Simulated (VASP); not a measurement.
Here is a VASP 6.6.1 calculation.

The input INCAR:

```
PREC     = Accurate       # precision mode
ENCUT    = 910            # plane-wave cutoff, eV
EDIFF    = 1E-6           # SCF threshold, eV
ISMEAR   = 0              # smearing method
SIGMA    = 0.05           # smearing width, eV
LREAL    = False          # projectors in reciprocal space
LASPH    = True           # aspherical terms in the spheres
NELM     = 120            # most SCF steps
ALGO     = Normal         # electronic algorithm
ISIF     = 2              # what is computed and relaxed
LWAVE    = False          # write WAVECAR
LCHARG   = False          # write CHGCAR
GGA      = CA             # functional
NBANDS   = 45             # bands
GGA_COMPAT= False
```

Contents of KPOINTS:

```
Automatic mesh
0
Gamma
  6 6 6
```

The input POSCAR:

```
LiNbO3
1.0
    2.5728411689      1.4854305414      4.6197937252
   -2.5728411689      1.4854305414      4.6197937252
    0.0000000000     -2.9708610829      4.6197937252
Li Nb O
2 2 6
Direct
    0.3567148015      0.3567148015      0.3567148015
    0.6432851985      0.6432851985      0.6432851985
    0.1441166009      0.1441166009      0.1441166009
    0.8558833991      0.8558833991      0.8558833991
    0.5602157306      0.9564037440      0.2200140673
    0.2200140673      0.5602157306      0.9564037440
    0.9564037440      0.2200140673      0.5602157306
    0.4397842694      0.0435962560      0.7799859327
    0.7799859327      0.4397842694      0.0435962560
    0.0435962560      0.7799859327      0.4397842694
```

Potentials or basis: VASP PAW LDA potentials, release 64 (Li_sv, Nb_sv, O_h).

The run is started by

```sh
$ cat potpaw_LDA.64/Li_sv/POTCAR potpaw_LDA.64/Nb_sv/POTCAR potpaw_LDA.64/O_h/POTCAR > POTCAR
$ mpirun -np 1 vasp_std > vasp.out
```

Problem. What does it give for the pressure?

Solution. -0.3 GPa.

Problem. Predict the largest force.

Solution. 0.023 eV/Å.

Forces in eV/Å, atoms in the order of the input:
```
Li   0.000  0.000  0.001
Li   0.000  0.000 -0.001
Nb   0.000  0.000  0.011
Nb   0.000  0.000 -0.011
O   -0.004 -0.015  0.017
O    0.015  0.004  0.017
O   -0.011  0.011  0.017
O    0.004  0.015 -0.017
O   -0.015 -0.004 -0.017
O    0.011 -0.011 -0.017
```

Caveat: the cutoff is under 1.25 times the usual one of these potentials, so pressure, stress and relaxed cells hold a basis-set (Pulay) error.

Run time: the LDA single point behind this (10 atoms in its input) needed 11 min of wall time on one MPI rank of AMD EPYC 7R43 (Zen 3). The host was shared with other jobs.
